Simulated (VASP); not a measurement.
A run of VASP 6.6.1 is set up as follows.

File POSCAR:

```
Co
1.0
    2.4390410280      0.0000000000      0.0000000000
   -1.2195205140      2.1122714911      0.0000000000
    0.0000000000      0.0000000000      4.1240658413
Co
2
Direct
    0.3333333333      0.6666666667      0.7418960927
    0.6666666667      0.3333333333      0.2581039073
```

Contents of INCAR.step1:

```
  PREC = Accurate
  ENCUT = 520
  EDIFF = 1E-5
  ISMEAR = -1
  SIGMA = 0.05
  LREAL = F
  LASPH = T
  NELM = 150
  ALGO = Normal
  ISIF = 2
  LWAVE = T
  LCHARG = F
  ISPIN = 2
  MAGMOM = 2 2
  LORBIT = 11
  LMAXMIX = 4
  NBANDS = 20
  GGA = PE
  KPAR = 2
```

Contents of INCAR.step2:

```
  PREC = Accurate
  ENCUT = 520
  EDIFF = 1E-7
  ISMEAR = -1
  SIGMA = 0.05
  LREAL = F
  LASPH = T
  NELM = 150
  ALGO = Normal
  ISIF = 2
  LWAVE = F
  LCHARG = F
  ISPIN = 2
  MAGMOM = 2 2
  LORBIT = 11
  LMAXMIX = 4
  GGA = PS
  LHFCALC = T
  AEXX = 0.25
  PRECFOCK = Normal
  NBANDS = 20
  ISTART = 1
  KPAR = 2
```

KPOINTS

```
Automatic mesh
0
Gamma
  6 6 4
```

Potentials or basis: VASP PAW PBE potentials, release 64 (Co).

The run is started by

```console
$ cat potpaw_PBE.64/Co/POTCAR > POTCAR
$ cp INCAR.step1 INCAR
$ mpirun -np 2 vasp_std > vasp.out
$ cp INCAR.step2 INCAR
$ mpirun -np 2 vasp_std > vasp.out
```

(1) Predict the pressure.

(2) Predict the net moment.

(3) What does it give for the largest force?

Answers

(1) 0.0 GPa.

(2) 3.53 μB per cell.

(3) 0.030 eV/Å.

Caveat: the k points lie up to 0.50 Å⁻¹ apart; the PAW data sets were made with another functional, which shifts forces and pressure a little.

Cost: the VASP run behind this (2 atoms in its input) needed 77 min on 2 MPI ranks of Intel Xeon Platinum 8488C (Sapphire Rapids). The host was shared with other jobs.
